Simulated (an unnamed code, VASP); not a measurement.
**One calculation of GaSb, two programs**

```
CELL_PARAMETERS angstrom
0.00000 3.02443 3.02443
3.02443 0.00000 3.02443
3.02443 3.02443 0.00000
ATOMIC_POSITIONS crystal
Ga 0.00000 0.00000 0.00000
Sb 0.25000 0.25000 0.25000
```

Alike in both runs: functional LDA; k mesh 10 × 10 × 10; occupations gaussian, width 0.1 eV; no spin polarisation.

The unnamed code relaxed the structure, and its values are those at the end. VASP's run is a single point on that final structure, the one shown.

|  | VASP | unnamed code |
| --- | --- | --- |
| version | VASP 6.6.1 | unnamed code |
| potentials or method | VASP PAW LDA potentials, release 64 (Ga_d, Sb), cutoff 500 eV | scalar-relativistic, plane waves, PAW |
| valence electrons in the cell | 18 | 28 |

The unnamed code gave:

| Quantity | Value |
| --- | --- |
| gap on the k mesh at the Fermi level (eV) | 0.07 |
| least direct gap on the mesh (eV) | 0.07 |
| pressure (GPa) | 0.0 |

Q: Which values does VASP return?

A: gap on the k mesh at the Fermi level (eV): 0.12; least direct gap on the mesh (eV): 0.12; pressure (GPa): 0.2.

LDA's correlation is that of Perdew and Zunger in VASP and of Perdew and Wang (1992) in the unnamed code. VASP's potentials hold 18 valence electrons a cell and the unnamed code's 28, so a difference there can come from the potentials and not from the codes.

Spin-orbit coupling is off throughout.

How long it took:

|  | unnamed code | VASP |
| --- | --- | --- |
| wall time | 2.2 s | not given |
| run on | 4 threads | 1 core |
| processor | AMD EPYC 9R45 (Zen 5) | Intel Xeon Platinum 8488C (Sapphire Rapids) |
| launch command | `dft run input.yaml --threads 4 --pin off --max-ram 10240MiB --backend cpu --events-out ev --progress --plain --runs-dir out` | `mpirun -np 1 vasp_std > vasp.out` |

Each time is that of a single run on a shared host, so it is rough. The unnamed code's time covers its whole relaxation, of 5 steps. The unnamed code was a development build. These times show the scale of the cost.
